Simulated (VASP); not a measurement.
Mg3O, 4 atoms in the cell. Symmetry: Pm-3m, No. 221, cubic system. The conventional cell has a = 4.113 Å, b = 4.113 Å, c = 4.113 Å, α = 90.00°, β = 90.00°, γ = 90.00°. Mg (site symmetry 4/mmm) has 8 Mg at 2.91 Å and 4 O at 2.91 Å within 3.8 Å. Within 3.8 Å of O (site symmetry m-3m) lie 12 Mg at 2.91 Å. 

```yaml
Program: VASP 6.6.1
Task: single point
Functional: PBE
Potentials_or_basis: VASP PAW PBE potentials, release 64 (Mg, O)
Cutoff: 600 eV
k_mesh: 4 × 4 × 4
Occupations: gaussian, width 0.1 eV
Spin: no spin polarisation
Dipole_correction: no
Further_INCAR_settings: ALGO = Normal; EDIFF = 1e-06; NBANDS = 14
```

Potentials or basis: VASP PAW PBE potentials, release 64 (Mg, O).

The run is started by

```sh
$ cat potpaw_PBE.64/Mg/POTCAR potpaw_PBE.64/O/POTCAR > POTCAR
$ mpirun -np 1 vasp_std > vasp.out
```

Hardware: 1 thread of Intel Xeon 8481C, with other jobs on the host.

Estimate the wall time of this run.

It took 13 s on 1 thread of Intel Xeon 8481C, on a shared host, peak memory 0.2 GiB. Counts: scf iterations 14, k points 10.
